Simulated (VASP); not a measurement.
Write the native input for VASP 6.6.1 that does the following.

- Task: single point
- Functional: LDA
- Potentials or basis: VASP PAW LDA potentials, release 64 (In_d, O)
- Cutoff: 520 eV
- k mesh: 6 × 6 × 6
- Occupations: gaussian, width 0.05 eV
- Spin: no spin polarisation
- Dipole correction: no
- Further INCAR settings: ALGO = Normal; EDIFF = 1e-07; NBANDS = 55

The structure of In2O3 lies in POSCAR:

```
In2O3
1.0
    2.9493640452      1.7028161254      5.1739735545
   -2.9493640452      1.7028161254      5.1739735545
    0.0000000000     -3.4056322508      5.1739735545
In O
4 6
Direct
    0.3576778379      0.3576778379      0.3576778379
    0.1423221621      0.1423221621      0.1423221621
    0.6423221621      0.6423221621      0.6423221621
    0.8576778379      0.8576778379      0.8576778379
    0.5455327428      0.9544672572      0.2500000000
    0.2500000000      0.5455327428      0.9544672572
    0.9544672572      0.2500000000      0.5455327428
    0.4544672572      0.0455327428      0.7500000000
    0.7500000000      0.4544672572      0.0455327428
    0.0455327428      0.7500000000      0.4544672572
```

This cell differs from its parent crystal: strain +0.080 along x and y, +0.080 along z.

These files were run (other wordings do the same):

INCAR

```
SYSTEM = In2O3
PREC     = Accurate       ! precision mode
ENCUT    = 520            ! plane-wave cutoff, eV
EDIFF    = 1E-7           ! SCF threshold, eV
ISMEAR   = 0              ! smearing method
SIGMA    = 0.05           ! smearing width, eV
LREAL    = .FALSE.        ! projectors in reciprocal space
LASPH    = .TRUE.         ! aspherical terms in the spheres
NELM     = 60             ! most SCF steps
ALGO     = Normal         ! electronic algorithm
ISIF     = 2              ! what is computed and relaxed
LWAVE    = .FALSE.        ! write WAVECAR
LCHARG   = .TRUE.         ! write CHGCAR
LELF     = .TRUE.         ! ELF
LVHAR    = .TRUE.       
NBANDS   = 55             ! bands
```

KPOINTS

```
regular mesh
0
G
  6 6 6
  0 0 0
```

Potentials or basis: VASP PAW LDA potentials, release 64 (In_d, O).

The run is started by

```bash
$ cat potpaw_LDA.64/In_d/POTCAR potpaw_LDA.64/O/POTCAR > POTCAR
$ mpirun -np 1 vasp_std > vasp.out
```

It gave:

```
Pressure               : -24.6 GPa
Largest force          : 0.342 eV/Å
Band gap on the k mesh : zero (bands 44 and 45 overlap by 0.16 eV)
```

Caveat: the cell differs from its parent crystal (strain +0.080 along x and y, +0.080 along z); the cell stands under tension; semilocal functionals underestimate gaps, and a narrow one can read as zero; spin-orbit coupling is left out, which moves the levels of the heavy elements.

It took 2.9 min on 1 thread of Intel(R) Xeon(R) 6975P-C (Granite Rapids), with other jobs on the host, peak memory 0.37 GiB.
